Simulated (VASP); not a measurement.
Wanted: the native input for a VASP 6.6.1 run.

```
Task                   : single point
Functional             : PBE
Potentials or basis    : VASP PAW PBE potentials, release 64 (Sc_sv, N, O)
Cutoff                 : 600 eV
k mesh                 : 6 × 6 × 14
Occupations            : gaussian, width 0.1 eV
Spin                   : no spin polarisation
Dipole correction      : no
Further INCAR settings : ALGO = Normal; EDIFF = 1e-06; NBANDS = 50
```

The structure of Sc2NO2 lies in POSCAR:

```
Sc2NO2
1.0
    6.1647789603      0.0000000000      0.0000000000
    0.0000000000      6.1647789603      0.0000000000
    0.0000000000      0.0000000000      2.7428117452
Sc N O
4 2 4
Direct
    0.3206509189      0.1793490811      0.0000000000
    0.6793490811      0.8206509189      0.0000000000
    0.1793490811      0.6793490811      0.0000000000
    0.8206509189      0.3206509189      0.0000000000
    0.0000000000      0.0000000000      0.5000000000
    0.5000000000      0.5000000000      0.5000000000
    0.1300063435      0.3699936565      0.5000000000
    0.8699936565      0.6300063435      0.5000000000
    0.3699936565      0.8699936565      0.5000000000
    0.6300063435      0.1300063435      0.5000000000
```

The cell was generated, and may not be a known phase.

The input as run:

INCAR

```
  PREC = Accurate
  ENCUT = 600
  EDIFF = 1E-6
  ISMEAR = 0
  SIGMA = 0.1
  LREAL = F
  LASPH = T
  NELM = 120
  ALGO = Normal
  ISIF = 2
  LWAVE = F
  LCHARG = F
  GGA = PE
  NBANDS = 50
  GGA_COMPAT = F
```

KPOINTS

```
regular mesh
0
Gamma
  6 6 14
```

Potentials or basis: VASP PAW PBE potentials, release 64 (Sc_sv, N, O).

The run is started by

```sh
$ cat potpaw_PBE.64/Sc_sv/POTCAR potpaw_PBE.64/N/POTCAR potpaw_PBE.64/O/POTCAR > POTCAR
$ mpirun -np 1 vasp_std > vasp.out
```

Results of the run:

- Pressure: 0.6 GPa
- Largest force: 0.042 eV/Å
- Band gap on the k mesh: zero (bands 39 and 40 overlap by 1.18 eV)

Wall time 16 min on 1 thread of AMD EPYC 9755 128-Core Processor (shared host), peak memory 0.48 GiB.
